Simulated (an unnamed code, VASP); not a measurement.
# One calculation of GaN, two programs

```
CELL_PARAMETERS angstrom
3.15165 0.00000 0.00000
-1.57582 2.72941 0.00000
0.00000 0.00000 5.13834
ATOMIC_POSITIONS crystal
Ga 0.33333 0.66667 0.00031
Ga 0.66667 0.33333 0.50031
N 0.33333 0.66667 0.37669
N 0.66667 0.33333 0.87669
```

Alike in both runs: functional LDA; k mesh 12 × 12 × 6; occupations gaussian, width 0.02 eV; no spin polarisation.

The unnamed code relaxed the structure, and its values are those at the end. VASP's run is a single point on that final structure, the one shown.

|  | VASP | unnamed code |
| --- | --- | --- |
| version | VASP 6.6.1 | unnamed code |
| potentials or method | VASP PAW LDA potentials, release 64 (Ga_d, N) | scalar-relativistic, plane waves, PAW |
| plane-wave cutoff (eV) | 600 | 420 |
| valence electrons in the cell | 36 | 36 |

```tsv
	VASP	unnamed code	unnamed code less VASP
gap on the k mesh at the Fermi level (eV)	2.15	2.13	-0.011
least direct gap on the mesh (eV)	2.15	2.13	-0.011
pressure (GPa)	1.0	0.0	-1.01
```

The unnamed code warns that its potentials were made for another functional, while VASP's fit it. LDA's correlation is that of Perdew and Zunger in VASP and of Perdew and Wang (1992) in the unnamed code.

Run times:

|  | unnamed code | VASP |
| --- | --- | --- |
| wall time | 4.2 s | not given |
| run on | 4 threads | 1 core |
| processor | AMD EPYC 9R45 (Zen 5) | virtual AMD Turin |
| launch command | `dft run input.yaml --threads 4 --pin off --max-ram 10240MiB --backend cpu --events-out ev --progress --plain --runs-dir out` | `mpirun -np 1 vasp_std > vasp.out` |

Each run was timed once on a host shared with other jobs, which can slow it. The unnamed code's time covers its whole relaxation, of 7 steps. The unnamed code was a development build.
